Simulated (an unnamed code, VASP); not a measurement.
**Two plane-wave programs on InSbO**

The input INCAR:

```
SYSTEM = InSbO
ALGO = Normal
EDIFF = 1E-6
EDIFFG = -0.01
ENCUT = 600
GGA = PE
IBRION = 2
ISIF = 3
ISMEAR = 0
LASPH = .TRUE.
LCHARG = .FALSE.
LREAL = .FALSE.
LWAVE = .FALSE.
NELM = 80
NSW = 100
PREC = Accurate
SIGMA = 0.1
```

The input KPOINTS:

```
k-points
0
G
  12 12 10
  0 0 0
```

File POSCAR:

```
InSbO
1.0
    3.8857908799      0.0000000000      0.0000000000
   -1.9428954400      3.3651936158      0.0000000000
    0.0000000000      0.0000000000      5.3398177490
In Sb O
1 1 1
Direct
    0.0000000000      0.0000000000      0.0000000000
    0.3333333333      0.6666666667      0.5000000000
    0.6666666667      0.3333333333      0.5000000000
```

Input for the unnamed code:

```yaml
crystal:
  lattice:
    - [3.8857908799, 0.0, 0.0]
    - [-1.94289544, 3.3651936158, 0.0]
    - [0.0, 0.0, 5.339817749]
  atoms:
    - { symbol: In, position: [0.0, 0.0, 0.0] }
    - { symbol: Sb, position: [0.3333333333, 0.6666666667, 0.5] }
    - { symbol: O, position: [0.6666666667, 0.3333333333, 0.5] }
basis:
  ecutwfc: 420
kpoints:
  mp_grid: { grid: [12, 12, 10] }
hamiltonian:
  xc: pbe
scf:
  occupations: { method: gaussian, width: 0.1 }
output:
  forces: true
  stress: true
  eigenvalues: true
relax:
  adjacent_minimum: "off"
  f_tol: 0.01
  max_steps: 80
  cell: { stress_tol: 0.05 }
```

Change from the starting cell: species swapped into the NdAlSi type (P-6m2, No. 187).

Alike in both runs: task relaxation of cell and atoms; functional PBE; k mesh 12 × 12 × 10; occupations gaussian, width 0.1 eV; no spin polarisation.

|  | VASP | unnamed code |
| --- | --- | --- |
| version | VASP 6.6.1 | unnamed code |
| potentials or method | VASP PAW PBE potentials, release 64 (In_d, Sb, O) | scalar-relativistic, plane waves, PAW |
| plane-wave cutoff (eV) | 600 | 420 |
| valence electrons in the cell | 24 | 34 |

VASP gave:

| Property | Result |
| --- | --- |
| gap on the k mesh at the Fermi level, each at its own relaxed structure (eV) | none |
| relaxed volume (Å³/atom) | 23.31 |
| relaxed length of the cell vector where the two differ most in proportion (Å) | 5.411 |

Question: Which values does the unnamed code return?

Answer: gap on the k mesh at the Fermi level, each at its own relaxed structure (eV): none; relaxed volume (Å³/atom): 23.30; relaxed length of the cell vector where the two differ most in proportion (Å): 5.357.

A gap of «none» marks a metal or a gap that the smearing closes. VASP's potentials hold 24 valence electrons a cell and the unnamed code's 34, so a difference there can come from the potentials and not from the codes.

Spin-orbit coupling is off throughout.

How long it took:

|  | unnamed code | VASP |
| --- | --- | --- |
| wall time | 91 s | not given |
| run on | 1 thread | 1 core |
| processor | Intel Xeon Platinum 8488C (Sapphire Rapids) | Intel Xeon 6975P-C (Granite Rapids) |
| launch command | `dft run input.yaml --threads 1 --pin off --max-ram 2560MiB --backend cpu --events-out ev --progress --plain --runs-dir out` | `mpirun -np 1 vasp_std > vasp.out` |

Each time is that of a single run on a host shared with other jobs, which can slow it. The unnamed code's time covers its whole relaxation, of 4 steps. The unnamed code was a development build. These times show the scale of the cost.
